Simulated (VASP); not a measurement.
Wanted: the native input for a VASP 6.6.1 run.

| Item | Value |
| --- | --- |
| Task | relaxation of cell and atoms |
| Functional | PBE |
| Potentials or basis | VASP PAW PBE potentials, release 64 (Li_sv) |
| Cutoff | 750 eV |
| k mesh | 18 × 18 × 18 |
| Occupations | fermi-dirac, width 0.08 eV |
| Spin | no spin polarisation |
| Dipole correction | no |
| Further INCAR settings | ALGO = Normal; EDIFF = 1e-07; IBRION = 2; EDIFFG = -0.005; NSW = 60; ISIF = 3 |

The structure of Li lies in POSCAR:

```
Li
1.0
   -1.7154021332      1.7154021332      1.7154021332
    1.7154021332     -1.7154021332      1.7154021332
    1.7154021332      1.7154021332     -1.7154021332
Li
1
Direct
    0.0000000000      0.0000000000      0.0000000000
```

One way to write it, as run:

INCAR

```
ALGO     = Normal         # electronic algorithm
EDIFF    = 1E-7           # SCF threshold, eV
EDIFFG   = -0.005         # ionic threshold
ENCUT    = 750            # plane-wave cutoff, eV
GGA      = PE             # functional
GGA_COMPAT= False        
IBRION   = 2              # ionic algorithm
ISIF     = 3              # what is computed and relaxed
ISMEAR   = -1             # smearing method
LASPH    = True           # aspherical terms in the spheres
LCHARG   = False          # write CHGCAR
LREAL    = False          # projectors in reciprocal space
LWAVE    = False          # write WAVECAR
NELM     = 120            # most SCF steps
NELMIN   = 4            
NSW      = 60             # ionic steps
PREC     = Accurate       # precision mode
SIGMA    = 0.08           # smearing width, eV
```

KPOINTS

```
k-points
0
Gamma
  18 18 18
```

Potentials or basis: VASP PAW PBE potentials, release 64 (Li_sv).

Launch:

```bash
$ cat potpaw_PBE.64/Li_sv/POTCAR > POTCAR
$ mpirun -np 1 vasp_std > vasp.out
```

Results of the run:

| Property | Result |
| --- | --- |
| Relaxed volume | 20.09 Å³/atom |
| Relaxed cell | a = 2.966 Å, b = 2.966 Å, c = 2.966 Å, α = 109.47°, β = 109.47°, γ = 109.47° |
| Space group after relaxing (to 0.1 Å) | Im-3m (No. 229) |
| Energy gained by relaxing | 0.0 meV/atom |
| Ionic steps | 3 |
| Pressure after relaxing | 0.0 GPa |
| Band gap on the k mesh | zero (an odd number of electrons rules out a gap without spin polarisation) |

Wall time 38 s on 1 thread of Intel(R) Xeon(R) Processor (Emerald Rapids), with other jobs on the host, peak memory 0.16 GiB.
